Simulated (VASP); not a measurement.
# Ni (Fm-3m) in VASP: single point with PBE

Aim: the single point of Ni with PBE.

Everything below comes from runs of VASP 6.6.1. Logs are shortened: lines on timing, memory, paths and dates and some standing lists are left out, and cuts for length are marked.

**1. The cell of the first run**

Symmetry: Fm-3m, No. 225, cubic system. The conventional cell has a = 3.482 Å, b = 3.482 Å, c = 3.482 Å, α = 90.00°, β = 90.00°, γ = 90.00°. Within 3.3 Å of Ni (site symmetry m-3m) lie 12 Ni at 2.46 Å.

**2. Single point, PBE, collinear spin, ferromagnetic start**

Input file INCAR:

```
SYSTEM = Ni
ALGO = Normal ; EDIFF = 1E-6
ENCUT = 600 ; GGA = PE
GGA_COMPAT = .False. ; ISIF = 2
ISMEAR = -1 ; ISPIN = 2
LASPH = .True. ; LCHARG = .False.
LMAXMIX = 4 ; LORBIT = 11
LREAL = .False. ; LWAVE = .False.
MAGMOM = 0.8 ; NBANDS = 15
NELM = 200 ; PREC = Accurate
SIGMA = 0.0612
```

Input file KPOINTS:

```
k-points
0
Gamma
  20 20 20
  0 0 0
```

Input file POSCAR:

```
Ni
1.0
    0.0000000000      1.7411363520      1.7411363520
    1.7411363520      0.0000000000      1.7411363520
    1.7411363520      1.7411363520      0.0000000000
Ni
1
Direct
    0.0000000000      0.0000000000      0.0000000000
```

Potentials or basis: VASP PAW PBE potentials, release 64 (Ni).

Run with:

```bash
$ cat potpaw_PBE.64/Ni/POTCAR > POTCAR
$ mpirun -np 1 vasp_std > vasp.out
```

OUTCAR:

```text
SYSTEM = Ni
   EDIFF = 1E-6
   ENCUT = 600
   GGA = PE
   ISIF = 2
   ISMEAR = -1
   ISPIN = 2
   LASPH = .True.
   LORBIT = 11
   LREAL = .False.
   NELM = 200
   PREC = Accurate

 ion  position               nearest neighbor table
   1  0.000  0.000  0.000-

  LATTYP: Found a face centered cubic cell.
 ALAT       =     3.4822727040

  Lattice vectors:

 A1 = (   0.0000000000,   1.7411363520,   1.7411363520)
 A2 = (   1.7411363520,   0.0000000000,   1.7411363520)
 A3 = (   1.7411363520,   1.7411363520,   0.0000000000)

Analysis of symmetry for initial positions (statically):
=====================================================================
 Subroutine PRICEL returns:
 Original cell was already a primitive cell.

 Routine SETGRP: Setting up the symmetry group for a
 face centered cubic supercell.

 Subroutine GETGRP returns: Found 48 space group operations
 (whereof 48 operations were pure point group operations)
 out of a pool of 48 trial point group operations.

The static configuration has the point symmetry O_h .

Analysis of symmetry for dynamics (positions and initial velocities):
=====================================================================
 Subroutine PRICEL returns:
 Original cell was already a primitive cell.

 Routine SETGRP: Setting up the symmetry group for a
 face centered cubic supercell.

 Subroutine GETGRP returns: Found 48 space group operations
 (whereof 48 operations were pure point group operations)
 out of a pool of 48 trial point group operations.

The dynamic configuration has the point symmetry O_h .

Analysis of structural, dynamic, and magnetic symmetry:
=====================================================================
 Subroutine PRICEL returns:
 Original cell was already a primitive cell.

 Routine SETGRP: Setting up the symmetry group for a
 face centered cubic supercell.

 Subroutine GETGRP returns: Found 48 space group operations
 (whereof 48 operations were pure point group operations)
 out of a pool of 48 trial point group operations.

The overall configuration has the point symmetry O_h .

 Subroutine INISYM returns: Found 48 space group operations
 (whereof 48 operations are pure point group operations),
 and found     1 'primitive' translations

----------------------------------------------------------------------------------------

                                     Primitive cell

  volume of cell :      10.5567

  direct lattice vectors                    reciprocal lattice vectors
     0.000000000  1.741136352  1.741136352    -0.287168779  0.287168779  0.287168779
     1.741136352  0.000000000  1.741136352     0.287168779 -0.287168779  0.287168779
     1.741136352  1.741136352  0.000000000     0.287168779  0.287168779 -0.287168779

  length of vectors
     2.462338643  2.462338643  2.462338643     0.497390915  0.497390915  0.497390915

  position of ions in fractional coordinates (direct lattice)
     0.000000000  0.000000000  0.000000000

  ion indices of the primitive-cell ions
   primitive index   ion index
                 1           1

----------------------------------------------------------------------------------------

 KPOINTS: k-points

Automatic generation of k-mesh.
 Grid dimensions read from file:
 generate k-points for:   20   20   20

 Generating k-lattice:

  Cartesian coordinates                     Fractional coordinates (reciprocal lattice)
    -0.014358439  0.014358439  0.014358439     0.050000000  0.000000000  0.000000000
     0.014358439 -0.014358439  0.014358439     0.000000000  0.050000000  0.000000000
     0.014358439  0.014358439 -0.014358439     0.000000000  0.000000000  0.050000000

  Length of vectors
     0.024869546  0.024869546  0.024869546

  Shift w.r.t. Gamma in fractional coordinates (k-lattice)
     0.000000000  0.000000000  0.000000000

 Subroutine IBZKPT returns following result:
 ===========================================

 Found    256 irreducible k-points:

 Following reciprocal coordinates:
            Coordinates               Weight
  0.000000  0.000000  0.000000      1.000000
  0.050000  0.000000  0.000000      8.000000
  0.100000  0.000000  0.000000      8.000000
  0.150000  0.000000  0.000000      8.000000
  0.200000  0.000000  0.000000      8.000000
  0.250000  0.000000  0.000000      8.000000
[... 16 lines left out ...]
 -0.400000  0.050000  0.000000     24.000000
 -0.350000  0.050000  0.000000     24.000000
 [... further k-points ...]
   k-points           NKPTS =    256   k-points in BZ     NKDIM =    256   number of bands    NBANDS=     15
   number of dos      NEDOS =    301   number of ions     NIONS =      1
   total plane-waves  NPLWV =   8000
   dimension x,y,z NGX =    20 NGY =   20 NGZ =   20
   dimension x,y,z NGXF=    40 NGYF=   40 NGZF=   40
   ions per type =               1
   NGX,Y,Z   is equivalent  to a cutoff of  13.50, 13.50, 13.50 a.u.
   NGXF,Y,Z  is equivalent  to a cutoff of  27.01, 27.01, 27.01 a.u.
 SYSTEM =  Ni
   PREC   = accura    normal or accurate (medium, high low for compatibility)
   ISTART =      0    job   : 0-new  1-cont  2-samecut
   ICHARG =      2    charge: 1-file 2-atom 10-const
   ISPIN  =      2    spin polarized calculation?
   LNONCOLLINEAR =      F non collinear calculations
   LSORBIT =      F    spin-orbit coupling
   LASPH  =      T    aspherical Exc in radial PAW
   ENCUT  =  600.0 eV  44.10 Ry    6.64 a.u.   4.92  4.92  4.92*2*pi/ulx,y,z
   NELM   =    200;   NELMIN=  2; NELMDL= -5     # of ELM steps
   EDIFF  = 0.1E-05   stopping-criterion for ELM
   LREAL  =      F    real-space projection
   EDIFFG = 0.1E-04   stopping-criterion for IOM
   NSW    =      0    number of steps for IOM
   IBRION =     -1    ionic relax: 0-MD 1-quasi-New 2-CG
   NFREE  =      0    steps in history (QN), initial steepest desc. (CG)
   ISIF   =      2    stress and relaxation
   ISYM   =      2    0-nonsym 1-usesym 2-fastsym
   POTIM  = 0.5000    time-step for ionic-motion
   TEBEG  =    0.0;   TEEND  =   0.0 temperature during run
   PSTRESS=    0.0 pullay stress
   NELECT =      10.0000    total number of electrons
   NUPDOWN=      -1.0000    fix difference up-down
   EMIN   =  10.00;   EMAX   =-10.00  energy-range for DOS
   EFERMI =   0.00;   METHOD = LEGACY
   ISMEAR =    -1;   SIGMA  =   0.06  broadening in eV -4-tet -1-fermi 0-gaus
   EFERMI_NEDOS =   21; number of points for ismear=-14 and -15
   IALGO  =     38    algorithm
   IMIX   =      4    mixing-type and parameters
     AMIX     =   0.40;   BMIX     =  1.00
     AMIX_MAG =   1.60;   BMIX_MAG =  1.00
  volume/ion in A,a.u.               =      10.56        71.24
  Fermi-wavevector in a.u.,A,eV,Ry     =   1.607800  3.038302 35.171348  2.585021
  Thomas-Fermi vector in A             =   2.703771
   LORBIT       =     11    0 simple, 1 ext, 2 COOP (PROOUT), +10 PAW based schemes
   GGA     = PE    functional components
   LHFCALC =     F    Hartree Fock is set to
   AEXX    =    0.0000 exact exchange contribution
   IVDW    =     0    specifies the selected vdW correction
   LEPSILON=     F    determine dielectric tensor
   LRPA    =     F    only Hartree local field effects (RPA)
 spin polarized calculation
  energy-cutoff  :      600.00
  volume of cell :       10.56
 maximum number of plane-waves:       364
   NGX =  9   NGY =  9   NGZ =  9

 number of electron      10.0000002 magnetization       0.6200891

 Free energy of the ion-electron system (eV)
  ---------------------------------------------------
  ext. energy  EPLUGINS =         0.00000000
  ---------------------------------------------------
  free energy    TOTEN  =        -5.47436818 eV

  energy without entropy =       -5.45414650  energy(sigma->0) =       -5.46425734

 E-fermi :   9.8041     XC(G=0): -13.4344

 val. band max:        9.8038743971   @ k =  -0.2500   0.3500   0.1500
 cond. band min:       9.8066675319   @ k =   0.3500   0.2500   0.0500
 fundamental gap:      0.0027931349
 Fermi energy:         9.8041398330

 spin component 1

 k-point     1 :       0.0000    0.0000    0.0000
  band No.  band energies     occupation
      1       0.5873      1.00000
      2       7.3025      1.00000
      3       7.3025      1.00000
      4       7.3025      1.00000
      5       8.5251      1.00000
      6       8.5251      1.00000
      7      33.7896      0.00000
      8      37.8867      0.00000
      9      37.8867      0.00000
     10      37.8867      0.00000
     11      40.9300      0.00000
     12      40.9300      0.00000
     13      40.9300      0.00000
     14      43.8177      0.00000
     15      50.4687      0.00000
[... 397 lines left out ...]
 k-point    24 :      -0.3500    0.0500    0.0000
  band No.  band energies     occupation
      1       4.4705      1.00000
      2       7.3871      1.00000
      3       7.4442      1.00000
      4       7.5624      1.00000
      5       8.8765      1.00000
      6       9.2397      0.99990
      7      19.1967      0.00000
      8      31.8284      0.00000
      9      34.2874      0.00000
     10      36.2936      0.00000
     11      38.2119      0.00000
     12      40.0892      0.00000
     13      44.4526      0.00000
     14      51.2517      0.00000
     15      52.7122      0.00000

 [... further k-points ...]

 spin component 2

 k-point     1 :       0.0000    0.0000    0.0000
  band No.  band energies     occupation
      1       0.5551      1.00000
      2       8.0448      1.00000
      3       8.0448      1.00000
      4       8.0448      1.00000
      5       9.1098      0.99999
      6       9.1099      0.99999
      7      33.6336      0.00000
      8      37.8666      0.00000
      9      37.8666      0.00000
     10      37.8666      0.00000
     11      41.0338      0.00000
     12      41.0338      0.00000
     13      41.0338      0.00000
     14      43.6972      0.00000
     15      50.6754      0.00000
[... 397 lines left out ...]
 k-point    24 :      -0.3500    0.0500    0.0000
  band No.  band energies     occupation
      1       4.6866      1.00000
      2       7.9122      1.00000
      3       8.0258      1.00000
      4       8.0695      1.00000
      5       9.5995      0.96590
      6       9.9272      0.11811
      7      19.4436      0.00000
      8      31.7905      0.00000
      9      34.2985      0.00000
     10      36.3980      0.00000
     11      38.2452      0.00000
     12      40.1122      0.00000
     13      44.5189      0.00000
     14      51.3299      0.00000
     15      53.0214      0.00000

 [... further k-points ...]

------------------------ aborting loop because EDIFF is reached ----------------------------------------

  FORCE on cell =-STRESS in cart. coord.  units (eV):
  Direction    XX          YY          ZZ          XY          YZ          ZX
  --------------------------------------------------------------------------------------
  -------------------------------------------------------------------------------------
  Total        0.4324221      0.4324221      0.4324221      0.0000000      0.0000000     -0.0000000
  in kB       65.6281380     65.6281380     65.6281380      0.0000000      0.0000000     -0.0000000
  external PRESSURE =      65.6281380 kB  Pullay stress =       0.0000000 kB

 VOLUME and BASIS-vectors are now :
 -----------------------------------------------------------------------------
  energy-cutoff  :      600.00
  volume of cell :       10.56
      direct lattice vectors                 reciprocal lattice vectors
     0.000000000  1.741136352  1.741136352    -0.287168779  0.287168779  0.287168779
     1.741136352  0.000000000  1.741136352     0.287168779 -0.287168779  0.287168779
     1.741136352  1.741136352  0.000000000     0.287168779  0.287168779 -0.287168779

 POSITION                                       TOTAL-FORCE (eV/Angst)
 -----------------------------------------------------------------------------------
      0.00000      0.00000      0.00000        -0.000000      0.000000      0.000000
 -----------------------------------------------------------------------------------
    total drift:                                0.000000      0.000000      0.000000

  FREE ENERGIE OF THE ION-ELECTRON SYSTEM (eV)
  ---------------------------------------------------
  free  energy   TOTEN  =        -5.4743681832 eV

  energy  without entropy=       -5.4541465043  energy(sigma->0) =       -5.46425734

 total charge

# of ion       s       p       d       tot
------------------------------------------
    1        0.511   0.525   8.329   9.365

 magnetization (x)

# of ion       s       p       d       tot
------------------------------------------
    1       -0.006  -0.025   0.661   0.630
```

Run time: 85 s. Hardware: 1 thread of Intel Xeon 8481C, shared host; peak memory 0.19 GiB.

Results:

```yaml
Free_energy: -5.4744 eV
Pressure: 6.6 GPa
Net_moment: 0.62 μB per cell
Site_moments: Ni +0.63 μB
Valence_electrons_inside_the_program's_atomic_spheres: Ni 9.37
```

Caveat: the cell stands under pressure.
